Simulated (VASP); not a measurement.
A run of VASP 6.6.1 is set up as follows.

Contents of POSCAR:

```
SrCl2
1.0
    3.5500426136      3.5500426136      0.0000000000
   -3.5500426136      3.5500426136      0.0000000000
    0.0000000000      0.0000000000      7.1000852273
Sr Cl
2 4
Direct
    0.0000000000      0.0000000000      0.0000000000
    0.5000000000      0.5000000000      0.5000000000
    0.0000000000      0.5000000000      0.7500000000
    0.5000000000      0.0000000000      0.7500000000
    0.5000000000      0.0000000000      0.2500000000
    0.0000000000      0.5000000000      0.2500000000
```

Contents of INCAR.step1:

```
SYSTEM = SrCl2
  ALGO = Normal
  EDIFF = 1E-4
  ENCUT = 520
  GGA = PE
  ISMEAR = 0
  LASPH = .True.
  LCHARG = .False.
  LREAL = .False.
  LWAVE = .True.
  NBANDS = 33
  NELM = 60
  PREC = Accurate
  SIGMA = 0.02
```

Contents of INCAR.step2:

```
SYSTEM = SrCl2
  ALGO = Normal
  EDIFF = 1E-6
  ENCUT = 520
  ISIF = 2
  ISMEAR = 0
  ISTART = 1
  LASPH = .True.
  LCHARG = .False.
  LMIXTAU = .True.
  LREAL = .False.
  LWAVE = .False.
  METAGGA = R2SCAN
  NBANDS = 33
  NELM = 60
  PREC = Accurate
  SIGMA = 0.02
```

KPOINTS

```
k-points
0
Gamma
  6 6 4
  0 0 0
```

Potentials or basis: VASP PAW PBE potentials, release 64 (Sr_sv, Cl).

Launch:

```sh
$ cat potpaw_PBE.64/Sr_sv/POTCAR potpaw_PBE.64/Cl/POTCAR > POTCAR
$ cp INCAR.step1 INCAR
$ mpirun -np 1 vasp_std > vasp.out
$ cp INCAR.step2 INCAR
$ mpirun -np 1 vasp_std > vasp.out
```

Predict the pressure.

-1.5 GPa.

Estimate the band gap on the k mesh.

5.77 eV.

Caveat: the PAW data sets were made with another functional, which shifts forces and pressure a little. A k mesh can miss the band edges.

Time and hardware: the r2SCAN single point behind this (6 atoms in its input) took 8.8 min (wall time) on one MPI rank of Intel Xeon Platinum 8259CL (Skylake/Cascade Lake). The host was shared, so the time is rough.
